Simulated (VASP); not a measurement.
# Be16H (a cell with a defect) in VASP: further runs

Runs on Be16H (a cell with a defect). Level: PBE. Tasks: single point.

Everything below comes from runs of VASP 6.6.1. Logs are shortened: lines on timing, memory, paths and dates and some standing lists are left out, and cuts for length are marked.

### Step 1. The cell of the first run

The cell holds a defect, 17 atoms: a = 4.580 Å, b = 3.966 Å, c = 7.177 Å, α = 90.00°, β = 90.00°, γ = 90.00°.

### Step 2. Single point, PBE

Contents of INCAR:

```
PREC     = Accurate       # precision mode
ENCUT    = 520            # plane-wave cutoff, eV
EDIFF    = 1E-7           # SCF threshold, eV
ISMEAR   = -1             # smearing method
SIGMA    = 0.1            # smearing width, eV
LREAL    = Auto         
LASPH    = True           # aspherical terms in the spheres
NELM     = 100            # most SCF steps
ALGO     = Normal         # electronic algorithm
ISIF     = 2              # what is computed and relaxed
LWAVE    = False          # write WAVECAR
LCHARG   = False          # write CHGCAR
GGA      = PE             # functional
NBANDS   = 30             # bands
```

Contents of KPOINTS:

```
regular mesh
0
Gamma
  4 4 3
```

Contents of POSCAR:

```
Be16H
1.0
   -2.2900000000     -3.9663960000      0.0000000000
    3.4350000000     -1.9831980000      0.0000000000
    0.0000000000      0.0000000000      7.1768600000
Be H
16 1
Direct
    0.7091800089      0.5336891472     -0.0209005052
    0.4603952059      0.3505400354      0.2319259398
    0.7354503837      0.5348999646      0.4740095251
    0.4431554665      0.3651021887      0.7066182147
    0.4494341533      0.0277159275     -0.0241888514
    0.2204651567      0.8615619240      0.2099804093
    0.4254961428      0.0698940807      0.4851425275
    0.2080450924      0.8370373396      0.7250663939
    0.2162713469      0.5325651774     -0.0377602461
   -0.0608142742      0.3754105712      0.2072076089
    0.2290451661      0.5404988152      0.4834426198
   -0.0166854004      0.3315255992      0.7596915643
   -0.0283312057      0.0542420783     -0.0190194598
    0.7457349294      0.8709266342      0.2175742595
   -0.0383002617      0.0964170017      0.5061127011
    0.6693311924      0.8631349143      0.7446013995
    0.7179782562      0.8836303367      0.4466019959
```

Potentials or basis: VASP PAW PBE potentials, release 64 (Be, H).

The run is started by

```console
$ cat potpaw_PBE.64/Be/POTCAR potpaw_PBE.64/H/POTCAR > POTCAR
$ mpirun -np 1 vasp_std > vasp.out
```

OUTCAR:

```text
PREC = Accurate
   ENCUT = 520
   EDIFF = 1E-7
   ISMEAR = -1
   LREAL = Auto
   LASPH = True
   NELM = 100
   ISIF = 2
   GGA = PE

 ion  position               nearest neighbor table
   1  0.709  0.534  0.979-  10 2.05  16 2.14  12 2.17  14 2.18  13 2.25   9 2.26   2 2.26   5 2.29
                             9 2.33   5 2.33
   2  0.460  0.351  0.232-   7 2.14  10 2.20  11 2.22   6 2.23   5 2.24   1 2.26   3 2.27  14 2.31
                             6 2.31   9 2.35
   3  0.735  0.535  0.474-  17 1.40  15 2.04  10 2.22   4 2.24  11 2.26   2 2.27  14 2.27  11 2.32
                             7 2.33  16 2.36
   4  0.443  0.365  0.707-   7 1.98  11 2.00  12 2.14   8 2.16   9 2.21   3 2.24  16 2.25  16 2.26
                             5 2.35   8 2.36
   5  0.449  0.028  0.976-  16 2.05   6 2.09  13 2.19   9 2.24   2 2.24   8 2.24   9 2.27  14 2.29
                             1 2.29   1 2.33   4 2.35
   6  0.220  0.862  0.210-   5 2.09  13 2.14  14 2.18   9 2.21   2 2.23   2 2.31  10 2.32   7 2.34
                            11 2.34
   7  0.425  0.070  0.485-  17 1.55   4 1.98  11 2.07  15 2.13   2 2.14   8 2.19  11 2.28  16 2.32
                             3 2.33   6 2.34
   8  0.208  0.837  0.725-   9 2.09  11 2.10  16 2.12   4 2.16  15 2.19   7 2.19  12 2.23   5 2.24
                            12 2.27  13 2.30   4 2.36
   9  0.216  0.533  0.962-  12 1.97   8 2.09   6 2.21  13 2.21   4 2.21   5 2.24  10 2.26   1 2.26
                             5 2.27   1 2.33   2 2.35  13 2.36
  10  0.939  0.375  0.207-   1 2.05  13 2.07  14 2.16  14 2.19   2 2.20   3 2.22   9 2.26   6 2.32

  11  0.229  0.540  0.483-   4 2.00   7 2.07   8 2.10  15 2.15   2 2.22   3 2.26   7 2.28   3 2.32
                             6 2.34
  12  0.983  0.332  0.760-  13 1.93   9 1.97  15 2.05   4 2.14   1 2.17   8 2.23   8 2.27  16 2.35

  13  0.972  0.054  0.981-  12 1.93  10 2.07  14 2.12   6 2.14   5 2.19   9 2.21   1 2.25   8 2.30
                            16 2.32   9 2.36
  14  0.746  0.871  0.218-  13 2.12  10 2.16   6 2.18   1 2.18  10 2.19   3 2.27   5 2.29   2 2.31

  15  0.962  0.096  0.506-  17 1.46   3 2.04  12 2.05   7 2.13  11 2.15   8 2.19  16 2.36
  16  0.669  0.863  0.745-   5 2.05   8 2.12   1 2.14   4 2.25   4 2.26  13 2.32   7 2.32  12 2.35
                             3 2.36  15 2.36
  17  0.718  0.884  0.447-   3 1.40  15 1.46   7 1.55

  LATTYP: Found a simple orthorhombic cell.
 ALAT       =     3.9663962620
 B/A-ratio  =     1.1547004875
 C/A-ratio  =     1.8094157835

  Lattice vectors:

 A1 = (  -3.4350000000,   1.9831980000,   0.0000000000)
 A2 = (  -2.2900000000,  -3.9663960000,   0.0000000000)
 A3 = (   0.0000000000,   0.0000000000,   7.1768600000)

Analysis of symmetry for initial positions (statically):
=====================================================================
 Subroutine PRICEL returns:
 Original cell was already a primitive cell.
[... 164 lines left out ...]
   NUPDOWN=      -1.0000    fix difference up-down
   EMIN   =  10.00;   EMAX   =-10.00  energy-range for DOS
   EFERMI =   0.00;   METHOD = LEGACY
   ISMEAR =    -1;   SIGMA  =   0.10  broadening in eV -4-tet -1-fermi 0-gaus
   EFERMI_NEDOS =   21; number of points for ismear=-14 and -15
   IALGO  =     38    algorithm
   IMIX   =      4    mixing-type and parameters
     AMIX     =   0.40;   BMIX     =  1.00
     AMIX_MAG =   1.60;   BMIX_MAG =  1.00
  volume/ion in A,a.u.               =       7.67        51.75
  Fermi-wavevector in a.u.,A,eV,Ry     =   1.035573  1.956950 14.591049  1.072412
  Thomas-Fermi vector in A             =   2.169923
   LORBIT       =      0    0 simple, 1 ext, 2 COOP (PROOUT), +10 PAW based schemes
   GGA     = PE    functional components
   LHFCALC =     F    Hartree Fock is set to
   AEXX    =    0.0000 exact exchange contribution
   IVDW    =     0    specifies the selected vdW correction
   LEPSILON=     F    determine dielectric tensor
   LRPA    =     F    only Hartree local field effects (RPA)
 non-spin polarized calculation
  energy-cutoff  :      520.00
  volume of cell :      130.38
 maximum number of plane-waves:      3529
 NGX is ok and might be reduce to    36

 number of electron      32.9999999 magnetization

 Free energy of the ion-electron system (eV)
  ---------------------------------------------------
  ext. energy  EPLUGINS =         0.00000000
  ---------------------------------------------------
  free energy    TOTEN  =       -60.25270967 eV

  energy without entropy =      -60.18331645  energy(sigma->0) =      -60.21801306

 E-fermi :   7.3044     XC(G=0): -10.5640

 val. band max:        7.3032285811   @ k =   0.5000   0.0000   0.3333
 cond. band min:       7.3552536970   @ k =   0.5000   0.2500   0.0000
 fundamental gap:      0.0520251159
 Fermi energy:         7.3043776447

 k-point     1 :       0.0000    0.0000    0.0000
  band No.  band energies     occupation
      1      -4.9835      2.00000
      2      -3.0238      2.00000
      3      -2.2352      2.00000
      4      -0.1841      2.00000
      5       0.9646      2.00000
      6       1.4798      2.00000
[... 733 lines left out ...]
     27      13.0169      0.00000
     28      13.1121      0.00000

 [... further k-points ...]

 [bands above 28 left out]

------------------------ aborting loop because EDIFF is reached ----------------------------------------

  FORCE on cell =-STRESS in cart. coord.  units (eV):
  Direction    XX          YY          ZZ          XY          YZ          ZX
  --------------------------------------------------------------------------------------
  -------------------------------------------------------------------------------------
  Total        4.9431217     -0.1708862      6.9780946     -1.2625647      0.1871287      0.1720831
  in kB       60.7457453     -2.1000105     85.7534127    -15.5155861      2.2996144      2.1147197
  external PRESSURE =      48.1330492 kB  Pullay stress =       0.0000000 kB

 VOLUME and BASIS-vectors are now :
 -----------------------------------------------------------------------------
  energy-cutoff  :      520.00
  volume of cell :      130.38
      direct lattice vectors                 reciprocal lattice vectors
    -2.290000000 -3.966396000  0.000000000    -0.109170306 -0.189088533  0.000000000
     3.435000000 -1.983198000  0.000000000     0.218340611 -0.126059022  0.000000000
     0.000000000  0.000000000  7.176860000     0.000000000  0.000000000  0.139336702

 POSITION                                       TOTAL-FORCE (eV/Angst)
 -----------------------------------------------------------------------------------
      0.20920     -3.87130      7.02686         0.148840      0.266445     -0.447031
      0.14980     -2.52130      1.66450         0.541002     -0.228681     -0.809075
      0.15320     -3.97790      3.40190         0.004378      0.687905      0.376251
      0.23930     -2.48180      5.07130        -0.640971     -0.905333      1.720084
     -0.93400     -1.83760      7.00326         0.219123     -0.541554      0.015863
      2.45460     -2.58310      1.50700        -0.018135      0.019420      0.930333
[... 9 lines left out ...]
      1.43210     -4.36660      5.34390        -0.571222     -1.289206     -0.405424
      1.39110     -4.60020      3.20520         0.376972     -0.102965     -0.186783
 -----------------------------------------------------------------------------------
    total drift:                               -0.000139     -0.000416      0.000714

  FREE ENERGIE OF THE ION-ELECTRON SYSTEM (eV)
  ---------------------------------------------------
  free  energy   TOTEN  =       -60.2527096735 eV

  energy  without entropy=      -60.1833164523  energy(sigma->0) =      -60.21801306
```

OSZICAR:

```text
N       E                     dE             d eps       ncg     rms          rms(c)
DAV:   1     0.365862562964E+02    0.36586E+02   -0.12476E+04  1560   0.928E+02
DAV:   2    -0.571151654562E+02   -0.93701E+02   -0.86675E+02  2042   0.172E+02
DAV:   3    -0.613848980246E+02   -0.42697E+01   -0.41627E+01  2104   0.307E+01
DAV:   4    -0.614337821236E+02   -0.48884E-01   -0.48710E-01  1978   0.368E+00
DAV:   5    -0.614342742430E+02   -0.49212E-03   -0.49192E-03  2010   0.304E-01    0.495E+00
DAV:   6    -0.604941750346E+02    0.94010E+00   -0.64266E-01  1980   0.434E+00    0.277E+00
DAV:   7    -0.602773177232E+02    0.21686E+00   -0.30481E-01  1992   0.271E+00    0.107E+00
DAV:   8    -0.602541308554E+02    0.23187E-01   -0.37017E-02  1980   0.106E+00    0.294E-01
DAV:   9    -0.602527787528E+02    0.13521E-02   -0.19052E-03  2016   0.241E-01    0.854E-02
DAV:  10    -0.602527055304E+02    0.73222E-04   -0.19523E-04  1966   0.729E-02    0.172E-02
DAV:  11    -0.602527079339E+02   -0.24036E-05   -0.37740E-05  1952   0.258E-02    0.396E-03
DAV:  12    -0.602527086442E+02   -0.71024E-06   -0.15941E-06  1878   0.622E-03    0.133E-03
DAV:  13    -0.602527094796E+02   -0.83541E-06   -0.39452E-07  1752   0.282E-03    0.410E-04
DAV:  14    -0.602527095981E+02   -0.11856E-06   -0.10395E-08  1230   0.572E-04    0.173E-04
DAV:  15    -0.602527096735E+02   -0.75377E-07   -0.42319E-09  1230   0.288E-04
   1 F= -.60252710E+02 E0= -.60218013E+02  d E =-.693932E-01
```

It took 2.2 min on 1 thread of Intel Xeon 8481C, shared host; peak memory 0.26 GiB.

What came out:

| Property | Result |
| --- | --- |
| Free energy | -60.2527 eV |
| Pressure | 4.8 GPa |
| Largest force | 2.656 eV/Å |
| Band gap on the k mesh | zero (an odd number of electrons rules out a gap without spin polarisation) |

Forces in eV/Å, atoms in the order of the input:
```
Be   0.149  0.266 -0.447
Be   0.541 -0.229 -0.809
Be   0.004  0.688  0.376
Be  -0.641 -0.905  1.720
Be   0.219 -0.542  0.016
Be  -0.018  0.019  0.930
Be  -1.300  0.240 -0.677
Be   1.031  0.063  0.162
Be  -0.018 -0.342  1.222
Be  -0.659 -0.996  1.437
Be   0.952  0.360 -1.145
Be   1.525  0.386 -2.140
Be  -0.881  1.025  0.307
Be   0.614  0.963  0.371
Be  -1.323  0.396 -0.733
Be  -0.571 -1.289 -0.405
H    0.377 -0.103 -0.187
```

Stress tensor (GPa, compression positive):
```
 6.07 -1.55  0.21
-1.55 -0.21  0.23
 0.21  0.23  8.58
```

Caveat: the k points lie up to 0.40 Å⁻¹ apart, too coarse for converged energies and pressures of a metal; the atoms stand as in a frame of molecular dynamics.

(Part 1 of 2 ends here.)

The gap in the log of VASP goes by the Fermi energy; the results here count the filled bands.